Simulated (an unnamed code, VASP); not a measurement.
Two plane-wave programs on Ta4O

```
Ta O
1.0
     3.21094    0.00000    0.00000
     0.00000    3.21094    0.00000
     0.00000    0.00000    8.07618
Ta O
4 1
Direct
  0.00000 0.00000 0.50000
  0.50000 0.50000 0.78278
  0.50000 0.50000 0.21722
  0.00000 0.00000 0.00000
  0.50000 0.50000 0.50000
```

Change from the starting cell: strain +0.1000 x Voigt [0, 0, 1, 0, 0, 0], atoms carried along.

Alike in both runs: task single point; functional PBEsol; k mesh 14 × 14 × 8; occupations gaussian, width 0.15 eV; no spin polarisation.

|  | VASP | unnamed code |
| --- | --- | --- |
| version | VASP 6.6.1 | unnamed code |
| potentials or method | VASP PAW PBE potentials, release 64 (Ta_pv, O) | scalar-relativistic, plane waves, PAW |
| plane-wave cutoff (eV) | 520 | 420 |
| valence electrons in the cell | 50 | 58 |

VASP gave:

```
gap on the k mesh at the Fermi level (eV)                     : none
pressure (GPa)                                                : -18.1
traceless stress, the component that is largest in VASP (GPa) : -7.00
rms of the force components (eV/Å)                            : 0.178
```

Task: What did the unnamed code give for the same quantities?

Result: gap on the k mesh at the Fermi level (eV): none; pressure (GPa): -18.2; traceless stress, the component that is largest in VASP (GPa): -7.03; rms of the force components (eV/Å): 0.186.

VASP's potentials were made for PBE, not for PBEsol. Atom by atom the forces differ by 0.008 eV/Å (rms over components). A gap of «none» marks a metal or a gap that the smearing closes. VASP's potentials hold 50 valence electrons a cell and the unnamed code's 58, so a difference there can come from the potentials and not from the codes.

Neither program's run includes spin-orbit coupling.

Cost of the runs:

|  | VASP | unnamed code |
| --- | --- | --- |
| wall time | not given | 16 s |
| run on | 1 core | 1 thread |
| processor | AMD EPYC 7R43 (Zen 3) | Intel Xeon 6975P-C (Granite Rapids) |
| launch command | `mpirun -np 1 vasp_std > vasp.out` | `dft run input.yaml --threads 1 --pin off --max-ram 2560MiB --backend cpu --events-out ev --progress --plain --runs-dir out` |

Each run was timed once on a shared host, so it is rough. A run may also have computed things that aren't shown. The unnamed code was a development build.
